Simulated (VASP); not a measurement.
# AlIn3N4 (P1) in VASP: notebook, part 2 of 2

VASP 6.6.1. The steps go on from the part before.

### Step 3. Single point, PBEsol+D4

INCAR

```
  ALGO = Normal
  EDIFF = 1E-6
  ENCUT = 520
  GGA = PS
  GGA_COMPAT = F
  ISIF = 2
  ISMEAR = -1
  IVDW = 13
  LASPH = T
  LCHARG = F
  LREAL = F
  LWAVE = F
  NBANDS = 41
  NELM = 120
  PREC = Accurate
  SIGMA = 0.05
```

KPOINTS

```
k-points
0
Gamma
  4 4 1
```

POSCAR

```
AlIn3N4
1.0
    3.5369290000      0.0000000000      0.0000000000
   -1.7684650000      3.0630700000      0.0000000000
    0.0000000000      0.0000000000     10.7288780000
Al In N
1 3 4
Direct
    0.7097820000      0.3546760000      0.2034230000
    0.6626520000      0.3105330000      0.6976490000
    0.2928300000      0.6488920000      0.4330810000
    0.3141610000      0.7113820000      0.9467590000
    0.3373390000      0.7092130000      0.1560370000
    0.3748190000      0.7118290000      0.6376380000
    0.6358730000      0.3049320000      0.3660850000
    0.6660860000      0.3984890000      0.9029540000
```

Potentials or basis: VASP PAW PBE potentials, release 64 (Al, In_d, N).

Command:

```console
> cat potpaw_PBE.64/Al/POTCAR potpaw_PBE.64/In_d/POTCAR potpaw_PBE.64/N/POTCAR > POTCAR
> mpirun -np 1 vasp_std > vasp.out
```

OUTCAR:

```text
EDIFF = 1E-6
   ENCUT = 520
   GGA = PS
   ISIF = 2
   ISMEAR = -1
   IVDW = 13
   LASPH = T
   LREAL = F
   NELM = 120
   PREC = Accurate

 ion  position               nearest neighbor table
   1  0.710  0.355  0.203-   7 1.76   5 1.99   5 2.05   5 2.28   3 3.04   3 3.29   3 3.30   4 3.32
                             4 3.40   4 3.59
   2  0.663  0.311  0.698-   6 1.94   6 2.22   8 2.22   6 2.28   4 3.25   4 3.35   3 3.43   3 3.49
                             4 3.52   3 3.57
   3  0.293  0.649  0.433-   7 2.13   7 2.14   6 2.21   7 2.22   1 3.04   1 3.29   1 3.30   2 3.43
                             2 3.49   2 3.57
   4  0.314  0.711  0.947-   8 2.04   8 2.09   8 2.16   5 2.25   2 3.25   1 3.32   2 3.35   1 3.40
                             2 3.52   1 3.59
   5  0.337  0.709  0.156-   1 1.99   1 2.05   4 2.25   1 2.28
   6  0.375  0.712  0.638-   2 1.94   3 2.21   2 2.22   2 2.28
   7  0.636  0.305  0.366-   1 1.76   3 2.13   3 2.14   3 2.22
   8  0.666  0.398  0.903-   4 2.04   4 2.09   4 2.16   2 2.22

  LATTYP: Found a hexagonal cell.
 ALAT       =     3.5369290000
 C/A-ratio  =     3.0333880041

  Lattice vectors:

 A1 = (   3.5369290000,   0.0000000000,   0.0000000000)
 A2 = (  -1.7684650000,   3.0630700000,   0.0000000000)
 A3 = (   0.0000000000,   0.0000000000,  10.7288780000)

Analysis of symmetry for initial positions (statically):
=====================================================================
 Subroutine PRICEL returns:
 Original cell was already a primitive cell.

 Routine SETGRP: Setting up the symmetry group for a
 hexagonal supercell.

 Subroutine GETGRP returns: Found  1 space group operations
 (whereof  1 operations were pure point group operations)
 out of a pool of 24 trial point group operations.

The static configuration has the point symmetry C_1 .

Analysis of symmetry for dynamics (positions and initial velocities):
=====================================================================
 Subroutine PRICEL returns:
 Original cell was already a primitive cell.

 Routine SETGRP: Setting up the symmetry group for a
 hexagonal supercell.

 Subroutine GETGRP returns: Found  1 space group operations
 (whereof  1 operations were pure point group operations)
 out of a pool of 24 trial point group operations.

The dynamic configuration has the point symmetry C_1 .

 Subroutine INISYM returns: Found  1 space group operations
 (whereof  1 operations are pure point group operations),
 and found     1 'primitive' translations

----------------------------------------------------------------------------------------

                                     Primitive cell

  volume of cell :     116.2352

  direct lattice vectors                    reciprocal lattice vectors
     3.536929000  0.000000000  0.000000000     0.282731149  0.163234971  0.000000000
    -1.768465000  3.063070000  0.000000000     0.000000000  0.326469849  0.000000000
     0.000000000  0.000000000 10.728878000     0.000000000  0.000000000  0.093206391

  length of vectors
     3.536929000  3.536928934 10.728878000     0.326469843  0.326469849  0.093206391

  position of ions in fractional coordinates (direct lattice)
     0.709782000  0.354676000  0.203423000
     0.662652000  0.310533000  0.697649000
     0.292830000  0.648892000  0.433081000
     0.314161000  0.711382000  0.946759000
[... 52 lines left out ...]
 -0.250000  0.500000  0.000000      2.000000
  0.500000  0.250000  0.000000      2.000000
   k-points           NKPTS =     10   k-points in BZ     NKDIM =     10   number of bands    NBANDS=     41
   number of dos      NEDOS =    301   number of ions     NIONS =      8
   total plane-waves  NPLWV =  62720
   dimension x,y,z NGX =    28 NGY =   28 NGZ =   80
   dimension x,y,z NGXF=    56 NGYF=   56 NGZF=  160
   ions per type =               1   3   4
   NGX,Y,Z   is equivalent  to a cutoff of  13.16, 13.16, 12.40 a.u.
   NGXF,Y,Z  is equivalent  to a cutoff of  26.32, 26.32, 24.79 a.u.
 SYSTEM =  unknown system
   PREC   = accura    normal or accurate (medium, high low for compatibility)
   ISTART =      0    job   : 0-new  1-cont  2-samecut
   ICHARG =      2    charge: 1-file 2-atom 10-const
   ISPIN  =      1    spin polarized calculation?
   LNONCOLLINEAR =      F non collinear calculations
   LSORBIT =      F    spin-orbit coupling
   LASPH  =      T    aspherical Exc in radial PAW
   ENCUT  =  520.0 eV  38.22 Ry    6.18 a.u.   6.58  6.58 19.95*2*pi/ulx,y,z
   NELM   =    120;   NELMIN=  2; NELMDL= -5     # of ELM steps
   EDIFF  = 0.1E-05   stopping-criterion for ELM
   LREAL  =      F    real-space projection
   EDIFFG = 0.1E-04   stopping-criterion for IOM
   NSW    =      0    number of steps for IOM
   IBRION =     -1    ionic relax: 0-MD 1-quasi-New 2-CG
   NFREE  =      0    steps in history (QN), initial steepest desc. (CG)
   ISIF   =      2    stress and relaxation
   ISYM   =      2    0-nonsym 1-usesym 2-fastsym
   POTIM  = 0.5000    time-step for ionic-motion
   TEBEG  =    0.0;   TEEND  =   0.0 temperature during run
   PSTRESS=    0.0 pullay stress
   NELECT =      62.0000    total number of electrons
   NUPDOWN=      -1.0000    fix difference up-down
   EMIN   =  10.00;   EMAX   =-10.00  energy-range for DOS
   EFERMI =   0.00;   METHOD = LEGACY
   ISMEAR =    -1;   SIGMA  =   0.05  broadening in eV -4-tet -1-fermi 0-gaus
   EFERMI_NEDOS =   21; number of points for ismear=-14 and -15
   IALGO  =     38    algorithm
   IMIX   =      4    mixing-type and parameters
     AMIX     =   0.40;   BMIX     =  1.00
     AMIX_MAG =   1.60;   BMIX_MAG =  1.00
  volume/ion in A,a.u.               =      14.53        98.05
  Fermi-wavevector in a.u.,A,eV,Ry     =   1.327678  2.508948 23.983395  1.762730
  Thomas-Fermi vector in A             =   2.456973
   LORBIT       =      0    0 simple, 1 ext, 2 COOP (PROOUT), +10 PAW based schemes
   GGA     = PS    functional components
   LHFCALC =     F    Hartree Fock is set to
   AEXX    =    0.0000 exact exchange contribution
   IVDW    =    13    specifies the selected vdW correction
   LEPSILON=     F    determine dielectric tensor
   LRPA    =     F    only Hartree local field effects (RPA)
 non-spin polarized calculation
  energy-cutoff  :      520.00
  volume of cell :      116.24
 maximum number of plane-waves:      3159
 NGX is ok and might be reduce to    28
   NGX = 13   NGY = 13   NGZ = 39

 number of electron      61.9999997 magnetization

 Free energy of the ion-electron system (eV)
  ---------------------------------------------------
  ext. energy  EPLUGINS =         0.00000000
  ---------------------------------------------------
  free energy    TOTEN  =       -48.52441711 eV

  energy without entropy =      -48.52069741  energy(sigma->0) =      -48.52255726

 E-fermi :   6.3563     XC(G=0): -10.8800

 val. band max:        6.2261259394   @ k =   0.0000   0.0000   0.0000
 cond. band min:       6.4787183699   @ k =   0.0000   0.0000   0.0000
 fundamental gap:      0.2525924305
 Fermi energy:         6.3562600866

 k-point     1 :       0.0000    0.0000    0.0000
  band No.  band energies     occupation
      1      -8.9753      2.00000
      2      -8.8580      2.00000
      3      -8.5345      2.00000
      4      -7.4232      2.00000
      5      -7.3287      2.00000
      6      -7.2851      2.00000
[... 429 lines left out ...]
     40      13.5481      0.00000
     41      13.9284      0.00000

------------------------ aborting loop because EDIFF is reached ----------------------------------------

  DFT-D4 for vdW energy calculation

  Edisp (eV):   -1.38296

  FORCE on cell =-STRESS in cart. coord.  units (eV):
  Direction    XX          YY          ZZ          XY          YZ          ZX
  --------------------------------------------------------------------------------------
  -------------------------------------------------------------------------------------
  Total      -5.59975    -1.62044     2.02136     0.10992     2.01578     0.68348
  in kB     -77.18651   -22.33601    27.86233     1.51512    27.78538     9.42105
  external pressure =      -23.89 kB  Pullay stress =        0.00 kB

 VOLUME and BASIS-vectors are now :
 -----------------------------------------------------------------------------
  energy-cutoff  :      520.00
  volume of cell :      116.24
      direct lattice vectors                 reciprocal lattice vectors
     3.536929000  0.000000000  0.000000000     0.282731149  0.163234971  0.000000000
    -1.768465000  3.063070000  0.000000000     0.000000000  0.326469849  0.000000000
     0.000000000  0.000000000 10.728878000     0.000000000  0.000000000  0.093206391

 POSITION                                       TOTAL-FORCE (eV/Angst)
 -----------------------------------------------------------------------------------
      1.88322      1.08640      2.18250        -0.667967     -0.062806     -2.725958
      1.79459      0.95118      7.48499        -0.051780      3.338100      0.736921
     -0.11182      1.98760      4.64647         0.637750     -0.011354     -0.076175
     -0.14689      2.17901     10.15766         0.633769      0.652313      1.971815
     -0.06107      2.17237      1.67410         0.364696     -0.194212     -0.046280
      0.06686      2.18038      6.84114        -0.253141     -3.268058     -1.024699
      1.70978      0.93403      3.92768        -0.317284      0.503590      2.657944
      1.65119      1.22060      9.68768        -0.346043     -0.957574     -1.493568
 -----------------------------------------------------------------------------------
    total drift:                                0.000185      0.000411     -0.000987

  FREE ENERGIE OF THE ION-ELECTRON SYSTEM (eV)
  ---------------------------------------------------
  free  energy   TOTEN  =       -49.9073753519 eV

  energy  without entropy=      -49.9036556566  energy(sigma->0) =      -49.90551550
```

It took 1.9 min on 1 thread of Intel Xeon 8259CL, shared host; peak memory 0.25 GiB.

Results:

* Free energy: -49.9074 eV
* Pressure: -2.4 GPa
* Largest force: 3.434 eV/Å
* Band gap on the k mesh: 0.25 eV
* Dispersion energy per atom: -0.173 eV

Forces in eV/Å, atoms in the order of the input:
```
Al  -0.668 -0.063 -2.726
In  -0.052  3.338  0.737
In   0.638 -0.011 -0.076
In   0.634  0.652  1.972
N    0.365 -0.194 -0.046
N   -0.253 -3.268 -1.025
N   -0.317  0.504  2.658
N   -0.346 -0.958 -1.494
```

Stress tensor (GPa, compression positive):
```
-7.72  0.15  0.94
 0.15 -2.23  2.78
 0.94  2.78  2.79
```

Caveat: the k points lie up to 0.59 Å⁻¹ apart; semilocal functionals underestimate gaps, and a narrow one can read as zero; the PAW data sets were made with another functional, which shifts forces and pressure a little; spin-orbit coupling is left out, which moves the levels of the heavy elements.

### Step 4. Single point, PBEsol

INCAR

```
  PREC = Accurate
  ENCUT = 520
  EDIFF = 1E-6
  ISMEAR = 0
  SIGMA = 0.01
  LREAL = False
  LASPH = True
  NELM = 120
  ALGO = Normal
  ISIF = 2
  LWAVE = False
  LCHARG = False
  GGA = PS
  NBANDS = 41
  GGA_COMPAT = False
```

KPOINTS

```
regular mesh
0
Gamma
  4 4 1
```

POSCAR is that of step 3.

Potentials or basis: VASP PAW PBE potentials, release 64 (Al, In_d, N).

Command:

```console
> cat potpaw_PBE.64/Al/POTCAR potpaw_PBE.64/In_d/POTCAR potpaw_PBE.64/N/POTCAR > POTCAR
> mpirun -np 1 vasp_std > vasp.out
```

OUTCAR:

```text
PREC = Accurate
   ENCUT = 520
   EDIFF = 1E-6
   ISMEAR = 0
   LREAL = False
   LASPH = True
   NELM = 120
   ISIF = 2
   GGA = PS

 ion  position               nearest neighbor table
   1  0.710  0.355  0.203-   7 1.76   5 1.99   5 2.05   5 2.28   3 3.04   3 3.29   3 3.30   4 3.32
                             4 3.40   4 3.59
   2  0.663  0.311  0.698-   6 1.94   6 2.22   8 2.22   6 2.28   4 3.25   4 3.35   3 3.43   3 3.49
                             4 3.52   3 3.57
   3  0.293  0.649  0.433-   7 2.13   7 2.14   6 2.21   7 2.22   1 3.04   1 3.29   1 3.30   2 3.43
                             2 3.49   2 3.57
   4  0.314  0.711  0.947-   8 2.04   8 2.09   8 2.16   5 2.25   2 3.25   1 3.32   2 3.35   1 3.40
                             2 3.52   1 3.59
   5  0.337  0.709  0.156-   1 1.99   1 2.05   4 2.25   1 2.28
   6  0.375  0.712  0.638-   2 1.94   3 2.21   2 2.22   2 2.28
   7  0.636  0.305  0.366-   1 1.76   3 2.13   3 2.14   3 2.22
   8  0.666  0.398  0.903-   4 2.04   4 2.09   4 2.16   2 2.22

  LATTYP: Found a hexagonal cell.
 ALAT       =     3.5369290000
[... 184 lines left out ...]
 fundamental gap:      0.2412269340
 Fermi energy:         6.3100911357

 k-point     1 :       0.0000    0.0000    0.0000
  band No.  band energies     occupation
      1      -8.9825      2.00000
      2      -8.8586      2.00000
      3      -8.5337      2.00000
      4      -7.4199      2.00000
      5      -7.3360      2.00000
      6      -7.2927      2.00000
[... 429 lines left out ...]
     40      13.5515      0.00000
     41      13.9310      0.00000

------------------------ aborting loop because EDIFF is reached ----------------------------------------

  FORCE on cell =-STRESS in cart. coord.  units (eV):
  Direction    XX          YY          ZZ          XY          YZ          ZX
  --------------------------------------------------------------------------------------
  -------------------------------------------------------------------------------------
  Total       -4.2443347     -0.2417861      3.3654400      0.1046213      2.0303937      0.6840100
  in kB      -58.5036054     -3.3327621     46.3889842      1.4420930     27.9868021      9.4283445
  external PRESSURE =      -5.1491278 kB  Pullay stress =       0.0000000 kB

 VOLUME and BASIS-vectors are now :
 -----------------------------------------------------------------------------
  energy-cutoff  :      520.00
  volume of cell :      116.24
      direct lattice vectors                 reciprocal lattice vectors
     3.536929000  0.000000000  0.000000000     0.282731149  0.163234971  0.000000000
    -1.768465000  3.063070000  0.000000000     0.000000000  0.326469849  0.000000000
     0.000000000  0.000000000 10.728878000     0.000000000  0.000000000  0.093206391

 POSITION                                       TOTAL-FORCE (eV/Angst)
 -----------------------------------------------------------------------------------
      1.88322      1.08640      2.18250        -0.678479     -0.060199     -2.747144
      1.79459      0.95118      7.48499        -0.050040      3.341601      0.747326
     -0.11182      1.98760      4.64647         0.638531     -0.012675     -0.084580
     -0.14689      2.17901     10.15766         0.634149      0.654733      1.983138
     -0.06107      2.17237      1.67410         0.373907     -0.195662     -0.034008
      0.06686      2.18038      6.84114        -0.252853     -3.272762     -1.025946
      1.70978      0.93403      3.92768        -0.317974      0.502963      2.664316
      1.65119      1.22060      9.68768        -0.347242     -0.957998     -1.503102
 -----------------------------------------------------------------------------------
    total drift:                                0.000134      0.000330     -0.000938

  FREE ENERGIE OF THE ION-ELECTRON SYSTEM (eV)
  ---------------------------------------------------
  free  energy   TOTEN  =       -48.5233324999 eV

  energy  without entropy=      -48.5233324999  energy(sigma->0) =      -48.52333250
```

OSZICAR:

```text
N       E                     dE             d eps       ncg     rms          rms(c)
DAV:   1     0.682348283391E+03    0.68235E+03   -0.28636E+04   836   0.197E+03
DAV:   2     0.599492489923E+02   -0.62240E+03   -0.58230E+03   868   0.504E+02
DAV:   3    -0.504809943467E+02   -0.11043E+03   -0.10675E+03  1026   0.208E+02
DAV:   4    -0.573195993046E+02   -0.68386E+01   -0.67759E+01  1063   0.551E+01
DAV:   5    -0.575392458655E+02   -0.21965E+00   -0.21939E+00  1040   0.962E+00    0.201E+01
DAV:   6    -0.484223938800E+02    0.91169E+01   -0.30119E+01  1288   0.601E+01    0.145E+01
DAV:   7    -0.486576152850E+02   -0.23522E+00   -0.44266E+00   892   0.120E+01    0.468E+00
DAV:   8    -0.485649877201E+02    0.92628E-01   -0.35329E-01  1312   0.495E+00    0.282E+00
DAV:   9    -0.485258561311E+02    0.39132E-01   -0.67501E-02  1328   0.389E+00    0.680E-01
DAV:  10    -0.485229810545E+02    0.28751E-02   -0.16073E-02  1272   0.118E+00    0.304E-01
DAV:  11    -0.485231767265E+02   -0.19567E-03   -0.36364E-03  1264   0.464E-01    0.187E-01
DAV:  12    -0.485233384317E+02   -0.16171E-03   -0.42438E-04  1208   0.198E-01    0.452E-02
DAV:  13    -0.485233339191E+02    0.45126E-05   -0.66009E-05  1344   0.930E-02    0.213E-02
DAV:  14    -0.485233326541E+02    0.12650E-05   -0.30119E-05  1216   0.404E-02    0.151E-02
DAV:  15    -0.485233324999E+02    0.15417E-06   -0.44996E-06   944   0.177E-02
   1 F= -.48523332E+02 E0= -.48523332E+02  d E =-.156628E-26
```

stdout:

```text
POSCAR found type information on POSCAR AlInN
 POSCAR found :  3 types and       8 ions
 scaLAPACK will be used
 -----------------------------------------------------------------------------
|                                                                             |
|                                                                             |
|     You enforced a specific xc type in the INCAR file but a different       |
|     I HOPE YOU KNOW WHAT YOU ARE DOING!                                     |
|                                                                             |
 -----------------------------------------------------------------------------

 LDA part: xc-table for (Slater+PW92), standard interpolation
 POSCAR, INCAR and KPOINTS ok, starting setup
 FFT: planning ... GRIDC
 FFT: planning ... GRID_SOFT
 FFT: planning ... GRID
 WAVECAR not read
 entering main loop
```

It took 1.8 min on 1 thread of Intel Xeon 8259CL, shared host; peak memory 0.25 GiB.

What came out:

```
Free energy            : -48.5233 eV
Pressure               : -0.5 GPa
Largest force          : 3.439 eV/Å
Band gap on the k mesh : 0.24 eV
```

Forces in eV/Å, atoms in the order of the input:
```
Al  -0.678 -0.060 -2.747
In  -0.050  3.342  0.747
In   0.639 -0.013 -0.085
In   0.634  0.655  1.983
N    0.374 -0.196 -0.034
N   -0.253 -3.273 -1.026
N   -0.318  0.503  2.664
N   -0.347 -0.958 -1.503
```

Levels at points of the mesh, in eV from the valence-band top:
```tsv
k point	band 28	band 29	band 30	band 31	band 32	band 33	band 34	band 35
(0.00, 0.00, 0.00)	-0.39	-0.25	-0.11	0.00	0.24	2.23	2.81	3.64
(0.50, 0.00, 0.00)	-1.90	-1.36	-0.86	-0.61	3.24	3.66	4.31	4.51
(0.00, 0.50, 0.00)	-1.71	-1.57	-0.68	-0.63	3.22	3.51	4.10	4.63
(0.50, 0.50, 0.00)	-1.71	-1.50	-0.92	-0.67	3.06	3.50	4.06	4.39
```

Caveat: the k points lie up to 0.59 Å⁻¹ apart; semilocal functionals underestimate gaps, and a narrow one can read as zero; the PAW data sets were made with another functional, which shifts forces and pressure a little; spin-orbit coupling is left out, which moves the levels of the heavy elements.

### Step 5. The runs side by side

| level | smearing | gap on the mesh (eV) | pressure (GPa) | largest force (eV/Å) |
| --- | --- | --- | --- | --- |
| PBEsol | fermi-dirac 0.05 eV | 0.25 | -0.5 | 3.44 |
| PBEsol+D4 | fermi-dirac 0.05 eV | 0.25 | -2.4 | 3.43 |
| PBEsol | gaussian 0.01 eV | 0.24 | -0.5 | 3.44 |

Alike in all rows: task single point; potentials or basis VASP PAW PBE potentials, release 64 (Al, In_d, N); no spin polarisation; cell as given; k mesh 4 × 4 × 1; cutoff (eV) 520.

Caveats: all runs use coarse meshes; semilocal functionals underestimate gaps, and a narrow one can read as zero; the PAW data sets were made with another functional, which shifts forces and pressure a little; spin-orbit coupling is left out, which moves the levels of the heavy elements.

Total energies depend on the potentials used, so only differences within one code and one set of settings carry meaning.
